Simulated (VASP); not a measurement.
Input of a VASP 6.6.1 run:

The input INCAR:

```
  PREC = Accurate
  ENCUT = 600
  EDIFF = 1E-7
  ISMEAR = -1
  SIGMA = 0.08
  LREAL = F
  LASPH = T
  NELM = 80
  ALGO = Normal
  ISIF = 3
  LWAVE = F
  LCHARG = F
  GGA = PE
  IBRION = 2
  NSW = 60
  EDIFFG = -0.005
```

Contents of KPOINTS:

```
regular mesh
0
Gamma
  14 14 8
```

POSCAR

```
Se
1.0
    3.1050448770      0.0000000000      0.0000000000
   -1.5525224385      2.6890477434      0.0000000000
    0.0000000000      0.0000000000      5.0301727007
Se
2
Direct
    0.3333333333      0.6666666667      0.2500000000
    0.6666666667      0.3333333333      0.7500000000
```

Potentials or basis: VASP PAW PBE potentials, release 64 (Se).

Launch:

```bash
$ cat potpaw_PBE.64/Se/POTCAR > POTCAR
$ mpirun -np 1 vasp_std > vasp.out
```

**Question.** Estimate the band gap on the k mesh.

**Answer.** Zero (bands 6 and 7 overlap by 2.12 eV).

**Question.** Predict the relaxed cell.

**Answer.** a = 3.666 Å, b = 3.666 Å, c = 3.836 Å, α = 90.00°, β = 90.00°, γ = 120.00°.

Final structure:
```xyz
2
Lattice="3.6657 0.0000 0.0000 -1.8329 3.1746 0.0000 0.0000 0.0000 3.8360" Properties=species:S:1:pos:R:3 pbc="T T T"
Se    0.0000    2.1164    0.9590
Se    1.8329    1.0582    2.8770
```

Caveat: a cell axis changed by over 15 % at a fixed basis, so the end point is rough.

Timing: the PBE cell relaxation behind this (2 atoms in its input) took 10 min (wall time) on one MPI rank of Intel Xeon Platinum 8488C (Sapphire Rapids). The host was shared with other jobs.
